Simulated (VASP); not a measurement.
# SiGe (P6_3mc) in VASP: notebook, part 2 of 2

VASP 6.6.1.

## (3) Single point, r2SCAN (strain +3.0%)

The input, POSCAR:

```
SiGe
1.0
    4.0236304259      0.0000000000      0.0000000000
   -2.0118152130      3.4845661643      0.0000000000
    0.0000000000      0.0000000000      6.6412453646
Ge Si
2 2
Direct
    0.3333333333      0.6666666667      0.0001956519
    0.6666666667      0.3333333333      0.5001956519
    0.3333333333      0.6666666667      0.3748043481
    0.6666666667      0.3333333333      0.8748043481
```

The input, INCAR.step1:

```
SYSTEM = SiGe
  PREC = Accurate
  ENCUT = 520
  ISMEAR = 0
  SIGMA = 0.01
  LREAL = .False.
  LASPH = .True.
  NELM = 80
  NBANDS = 26
  GGA = PE
  ALGO = Normal
  EDIFF = 1E-4
  LWAVE = .True.
  LCHARG = .False.
```

The input, INCAR.step2:

```
SYSTEM = SiGe
  PREC = Accurate
  ENCUT = 520
  EDIFF = 1E-6
  ISMEAR = 0
  SIGMA = 0.01
  LREAL = .False.
  LASPH = .True.
  NELM = 80
  ALGO = Normal
  ISIF = 2
  LWAVE = .False.
  LCHARG = .False.
  METAGGA = R2SCAN
  LMIXTAU = .True.
  NBANDS = 26
  ISTART = 1
```

The input, KPOINTS:

```
regular mesh
0
Gamma
  12 12 4
  0 0 0
```

Potentials or basis: VASP PAW PBE potentials, release 64 (Ge_d, Si).

On the command line:

```sh
$ cat potpaw_PBE.64/Ge_d/POTCAR potpaw_PBE.64/Si/POTCAR > POTCAR
$ cp INCAR.step1 INCAR
$ mpirun -np 1 vasp_std > vasp.out
$ cp INCAR.step2 INCAR
$ mpirun -np 1 vasp_std > vasp.out
```

OUTCAR:

```text
SYSTEM = SiGe
   PREC = Accurate
   ENCUT = 520
   EDIFF = 1E-6
   ISMEAR = 0
   LREAL = .False.
   LASPH = .True.
   NELM = 80
   ISIF = 2
   METAGGA = R2SCAN
   ISTART = 1

 ion  position               nearest neighbor table
   1  0.333  0.667  0.000-   4 2.47   4 2.47   4 2.47   3 2.49
   2  0.667  0.333  0.500-   3 2.47   3 2.47   3 2.47   4 2.49
   3  0.333  0.667  0.375-   2 2.47   2 2.47   2 2.47   1 2.49
   4  0.667  0.333  0.875-   1 2.47   1 2.47   1 2.47   2 2.49

  LATTYP: Found a hexagonal cell.
 ALAT       =     4.0236304259
 C/A-ratio  =     1.6505604794

  Lattice vectors:

 A1 = (   4.0236304259,   0.0000000000,   0.0000000000)
 A2 = (  -2.0118152130,   3.4845661643,   0.0000000000)
 A3 = (   0.0000000000,   0.0000000000,   6.6412453646)

Analysis of symmetry for initial positions (statically):
=====================================================================
 Subroutine PRICEL returns:
 Original cell was already a primitive cell.

 Routine SETGRP: Setting up the symmetry group for a
 hexagonal supercell.

 Subroutine GETGRP returns: Found 12 space group operations
 (whereof  6 operations were pure point group operations)
 out of a pool of 24 trial point group operations.

The static configuration has the point symmetry C_3v.
 The point group associated with its full space group is C_6v.

Analysis of symmetry for dynamics (positions and initial velocities):
=====================================================================
 Subroutine PRICEL returns:
 Original cell was already a primitive cell.

 Routine SETGRP: Setting up the symmetry group for a
 hexagonal supercell.

 Subroutine GETGRP returns: Found 12 space group operations
 (whereof  6 operations were pure point group operations)
 out of a pool of 24 trial point group operations.

The dynamic configuration has the point symmetry C_3v.
 The point group associated with its full space group is C_6v.

 Subroutine INISYM returns: Found 12 space group operations
 (whereof  6 operations are pure point group operations),
 and found     1 'primitive' translations

----------------------------------------------------------------------------------------

                                     Primitive cell

  volume of cell :      93.1143

  direct lattice vectors                    reciprocal lattice vectors
     4.023630426  0.000000000  0.000000000     0.248531772  0.143489886  0.000000000
    -2.011815213  3.484566164  0.000000000     0.000000000  0.286979771  0.000000000
     0.000000000  0.000000000  6.641245365     0.000000000  0.000000000  0.150574169

  length of vectors
     4.023630426  4.023630426  6.641245365     0.286979771  0.286979771  0.150574169

  position of ions in fractional coordinates (direct lattice)
     0.333333333  0.666666667  0.000195652
     0.666666667  0.333333333  0.500195652
     0.333333333  0.666666667  0.374804348
     0.666666667  0.333333333  0.874804348

  ion indices of the primitive-cell ions
   primitive index   ion index
                 1           1
                 2           2
                 3           3
                 4           4

----------------------------------------------------------------------------------------

 KPOINTS: regular mesh

Automatic generation of k-mesh.
 Grid dimensions read from file:
 generate k-points for:   12   12    4

 Generating k-lattice:

  Cartesian coordinates                     Fractional coordinates (reciprocal lattice)
     0.020710981  0.011957490  0.000000000     0.083333333  0.000000000  0.000000000
     0.000000000  0.023914981  0.000000000     0.000000000  0.083333333  0.000000000
     0.000000000  0.000000000  0.037643542     0.000000000  0.000000000  0.250000000

  Length of vectors
     0.023914981  0.023914981  0.037643542

  Shift w.r.t. Gamma in fractional coordinates (k-lattice)
     0.000000000  0.000000000  0.000000000

 Subroutine IBZKPT returns following result:
 ===========================================

 Found     57 irreducible k-points:

 Following reciprocal coordinates:
            Coordinates               Weight
  0.000000  0.000000  0.000000      1.000000
  0.083333  0.000000  0.000000      6.000000
  0.166667 -0.000000  0.000000      6.000000
  0.250000 -0.000000  0.000000      6.000000
  0.333333 -0.000000  0.000000      6.000000
  0.416667 -0.000000  0.000000      6.000000
[... 16 lines left out ...]
  0.250000 -0.000000  0.250000     12.000000
  0.333333 -0.000000  0.250000     12.000000
 [... further k-points ...]
   k-points           NKPTS =     57   k-points in BZ     NKDIM =     57   number of bands    NBANDS=     26
   number of dos      NEDOS =    301   number of ions     NIONS =      4
   total plane-waves  NPLWV =  45000
   dimension x,y,z NGX =    30 NGY =   30 NGZ =   50
   dimension x,y,z NGXF=    60 NGYF=   60 NGZF=  100
   ions per type =               2   2
   NGX,Y,Z   is equivalent  to a cutoff of  12.40, 12.40, 12.52 a.u.
   NGXF,Y,Z  is equivalent  to a cutoff of  24.79, 24.79, 25.03 a.u.
 SYSTEM =  SiGe
   PREC   = accura    normal or accurate (medium, high low for compatibility)
   ISTART =      1    job   : 0-new  1-cont  2-samecut
   ICHARG =      0    charge: 1-file 2-atom 10-const
   ISPIN  =      1    spin polarized calculation?
   LNONCOLLINEAR =      F non collinear calculations
   LSORBIT =      F    spin-orbit coupling
   LASPH  =      T    aspherical Exc in radial PAW
   ENCUT  =  520.0 eV  38.22 Ry    6.18 a.u.   7.48  7.48 12.35*2*pi/ulx,y,z
   NELM   =     80;   NELMIN=  2; NELMDL=  0     # of ELM steps
   EDIFF  = 0.1E-05   stopping-criterion for ELM
   LREAL  =      F    real-space projection
   EDIFFG = 0.1E-04   stopping-criterion for IOM
   NSW    =      0    number of steps for IOM
   IBRION =     -1    ionic relax: 0-MD 1-quasi-New 2-CG
   NFREE  =      0    steps in history (QN), initial steepest desc. (CG)
   ISIF   =      2    stress and relaxation
   ISYM   =      2    0-nonsym 1-usesym 2-fastsym
   POTIM  = 0.5000    time-step for ionic-motion
   TEBEG  =    0.0;   TEEND  =   0.0 temperature during run
   PSTRESS=    0.0 pullay stress
   NELECT =      36.0000    total number of electrons
   NUPDOWN=      -1.0000    fix difference up-down
   EMIN   =  10.00;   EMAX   =-10.00  energy-range for DOS
   EFERMI =   0.00;   METHOD = LEGACY
   ISMEAR =     0;   SIGMA  =   0.01  broadening in eV -4-tet -1-fermi 0-gaus
   EFERMI_NEDOS =   21; number of points for ismear=-14 and -15
   IALGO  =     38    algorithm
   IMIX   =      4    mixing-type and parameters
     AMIX     =   0.40;   BMIX     =  1.00
     AMIX_MAG =   1.60;   BMIX_MAG =  1.00
  volume/ion in A,a.u.               =      23.28       157.09
  Fermi-wavevector in a.u.,A,eV,Ry     =   1.192624  2.253733 19.352275  1.422352
  Thomas-Fermi vector in A             =   2.328658
   LORBIT       =      0    0 simple, 1 ext, 2 COOP (PROOUT), +10 PAW based schemes
   METAGGA = R2SCAN    functional components
   LHFCALC =     F    Hartree Fock is set to
   AEXX    =    0.0000 exact exchange contribution
   IVDW    =     0    specifies the selected vdW correction
   LEPSILON=     F    determine dielectric tensor
   LRPA    =     F    only Hartree local field effects (RPA)
 non-spin polarized calculation
 Gauss-broadening in eV      SIGMA  =   0.01
  energy-cutoff  :      520.00
  volume of cell :       93.11
 maximum number of plane-waves:      2539
 NGX is ok and might be reduce to    30

 number of electron      35.9999995 magnetization

 Free energy of the ion-electron system (eV)
  ---------------------------------------------------
  ext. energy  EPLUGINS =         0.00000000
  ---------------------------------------------------
  free energy    TOTEN  =       -45.01097912 eV

  energy without entropy =      -45.01097912  energy(sigma->0) =      -45.01097912

 E-fermi :   4.6254     XC(G=0):  -9.9675

 val. band max:        4.5814349506   @ k =   0.0000   0.0000   0.0000
 cond. band min:       5.0830059664   @ k =   0.0000   0.0000   0.0000
 fundamental gap:      0.5015710158
 Fermi energy:         4.6254195489

 k-point     1 :       0.0000    0.0000    0.0000
  band No.  band energies     occupation
      1     -20.5654      2.00000
      2     -20.5653      2.00000
      3     -20.5627      2.00000
      4     -20.5626      2.00000
      5     -20.5603      2.00000
      6     -20.5603      2.00000
[... 18 lines left out ...]
     25       9.0417      0.00000
     26      11.5699      0.00000
[... 644 lines left out ...]
      4     -20.5593      2.00000
      5     -20.5580      2.00000
      6     -20.5571      2.00000
[... 18 lines left out ...]
     25      11.7562      0.00000
     26      11.9209      0.00000

 [... further k-points ...]
[... 5 lines left out ...]
  --------------------------------------------------------------------------------------
  -------------------------------------------------------------------------------------
  Total       -3.5940911     -3.5940911     -3.5655003      0.0000000     -0.0000000      0.0000000
  in kB      -61.8419732    -61.8419732    -61.3500231      0.0000000     -0.0000000      0.0000000
  external PRESSURE =     -61.6779899 kB  Pullay stress =       0.0000000 kB

 VOLUME and BASIS-vectors are now :
 -----------------------------------------------------------------------------
  energy-cutoff  :      520.00
  volume of cell :       93.11
      direct lattice vectors                 reciprocal lattice vectors
     4.023630426  0.000000000  0.000000000     0.248531772  0.143489886  0.000000000
    -2.011815213  3.484566164  0.000000000     0.000000000  0.286979771  0.000000000
     0.000000000  0.000000000  6.641245365     0.000000000  0.000000000  0.150574169

 POSITION                                       TOTAL-FORCE (eV/Angst)
 -----------------------------------------------------------------------------------
     -0.00000      2.32304      0.00130        -0.000000      0.000000      0.009909
      2.01182      1.16152      3.32192         0.000000      0.000000      0.009909
     -0.00000      2.32304      2.48917        -0.000000      0.000000     -0.009909
      2.01182      1.16152      5.80979        -0.000000      0.000000     -0.009909
 -----------------------------------------------------------------------------------
    total drift:                               -0.000001     -0.000001      0.014034

  FREE ENERGIE OF THE ION-ELECTRON SYSTEM (eV)
  ---------------------------------------------------
  free  energy   TOTEN  =       -45.0109791186 eV

  energy  without entropy=      -45.0109791186  energy(sigma->0) =      -45.01097912
```

Wall time 6.5 min (1 thread of Oxide Virtual Turin-like, shared host); peak memory 0.25 GiB.

What came out:

```yaml
Free_energy: -45.0110 eV
Pressure: -6.2 GPa
Largest_force: 0.010 eV/Å
Band_gap_on_the_k_mesh: 0.50 eV
```

Forces on the atoms (eV/Å):
```
Ge   0.000  0.000  0.010
Ge   0.000  0.000  0.010
Si   0.000  0.000 -0.010
Si   0.000  0.000 -0.010
```

Caveat: the cell differs from its parent crystal (strain +3.0%); the cell stands under tension; the structure was generated, so it needn't be the stable form of SiGe; semilocal functionals underestimate gaps, and a narrow one can read as zero; the PAW data sets were made with another functional, which shifts forces and pressure a little. A k mesh can miss the band edges.
